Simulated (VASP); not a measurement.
Runs of VASP 6.6.1 on Os. The structure is that of space group Fm-3m (No. 225), or close to it. The cells are those of the table. This isn't the form of Os at room conditions, which is hcp.

| task | cell | gap on the mesh (eV) | pressure (GPa) |
| --- | --- | --- | --- |
| relaxation of cell and atoms | relaxed to 20 GPa from a = 2.751 Å, angles 60.0°, 1 atom | none | 20.0 |
| single point | a = 2.678 Å, angles 60.0°, 1 atom | none | 6.5 |
| single point | a = 2.669 Å, angles 60.0°, 1 atom | none | (a) |
| single point | a = 2.688 Å, angles 60.0°, 1 atom | none | 1.4 |
| single point | a = 2.651 Å, angles 60.0°, 1 atom | none | 21.9 |
| relaxation of cell and atoms | relaxed to 10 GPa from a = 2.751 Å, angles 60.0°, 1 atom | none | 10.1 |
| relaxation of cell and atoms | relaxed from a = 2.751 Å, angles 60.0°, 1 atom | none | 0.0 |
| relaxation of cell and atoms | relaxed to 5 GPa from a = 2.751 Å, angles 60.0°, 1 atom | none | 5.0 |

Alike in all rows: level LDA; potentials or basis VASP PAW LDA potentials, release 64 (Os); no spin polarisation; k mesh 9 × 9 × 9; cutoff (eV) 600; smearing fermi-dirac 0.05 eV.

Question: Estimate the missing entries.

Answer: (a) 11.6.

Caveats: spin-orbit coupling is left out, which moves the levels of the heavy elements; the cell is relaxed towards a set pressure, so the run minimises the enthalpy, not the energy (at least some runs); the cell stands under pressure (at least some runs).

A k mesh can miss the band edges, and the runs leave out spin-orbit coupling on Os.

A gap of «none» marks levels without a gap at the run's occupations.

Wall times: LDA single point (4 runs), 7.8 to 9.6 s each; LDA cell relaxation (4 runs), 21 to 49 s each. They ran on one MPI rank of Intel Xeon 8259CL. Launch command: `mpirun -np 1 vasp_std > vasp.out`. This isn't a like-for-like benchmark. The hosts were shared, so the times are rough.
